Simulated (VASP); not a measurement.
Here is a VASP 6.6.1 calculation.

Contents of INCAR:

```
SYSTEM = K16Li
  PREC = Accurate
  ENCUT = 520
  EDIFF = 1E-6
  ISMEAR = -1
  SIGMA = 0.05
  LREAL = Auto
  LASPH = .True.
  NELM = 100
  ALGO = Normal
  ISIF = 2
  LWAVE = .False.
  LCHARG = .False.
  GGA = PE
  IVDW = 12
  NBANDS = 88
```

The input KPOINTS:

```
regular mesh
0
Gamma
  2 2 2
  0 0 0
```

Contents of POSCAR:

```
K16Li
1.0
   10.4600000000      0.0000000000      0.0000000000
    0.0000000000     10.4600000000      0.0000000000
    0.0000000000      0.0000000000     10.4600000000
K Li
16 1
Direct
    0.0341855641      0.0003804971      0.0094289675
    0.4660035373     -0.0000064054      0.0391659656
    0.0143736138      0.5003463671     -0.0405966539
   -0.0594474187      0.0010991396      0.5415001912
    0.2487847992      0.3009434034      0.2501968451
    0.4940632887      0.5008155832     -0.0131138623
    0.5225437859      0.0003733270      0.4723423518
    0.7812045889      0.2512896750      0.2360738050
   -0.0197820268      0.4997434990      0.5211267686
    0.2482994264      0.6997994264      0.2509242830
    0.2584220841      0.2295614723      0.7075687380
    0.5324144359      0.5001751434      0.4981205545
    0.7815774379      0.7495581262      0.2366764818
    0.7271961759      0.2349623327      0.7831331740
    0.2579074570      0.7712781071      0.7070191205
    0.7278867113      0.7657465583      0.7823694073
    0.1969807839      0.0008612811      0.3538060229
```

Potentials or basis: VASP PAW PBE potentials, release 64 (K_sv, Li_sv).

Run with:

```console
$ cat potpaw_PBE.64/K_sv/POTCAR potpaw_PBE.64/Li_sv/POTCAR > POTCAR
$ mpirun -np 1 vasp_std > vasp.out
```

Q: Predict the dispersion energy per atom.

A: -0.119 eV.

Q: Predict the band gap on the k mesh.

A: Zero (an odd number of electrons rules out a gap without spin polarisation).

Forces on the atoms (eV/Å):
```
K    0.000  0.000  0.003
K   -0.008  0.000  0.000
K    0.002  0.002  0.004
K   -0.007  0.002 -0.004
K    0.005 -0.016 -0.001
K   -0.008  0.001 -0.002
K    0.000  0.000  0.006
K   -0.004  0.008 -0.001
K    0.003  0.001  0.000
K    0.005  0.015 -0.005
K   -0.004  0.000 -0.001
K    0.002 -0.001  0.001
K   -0.005 -0.007  0.001
K    0.003  0.000 -0.001
K   -0.002 -0.005  0.002
K    0.003  0.001  0.001
Li   0.013 -0.002 -0.003
```

Timing: the PBE+D3(BJ) single point behind this (17 atoms in its input) needed 31 min of wall time on one MPI rank of Intel Xeon 8481C. The host was shared with other jobs.
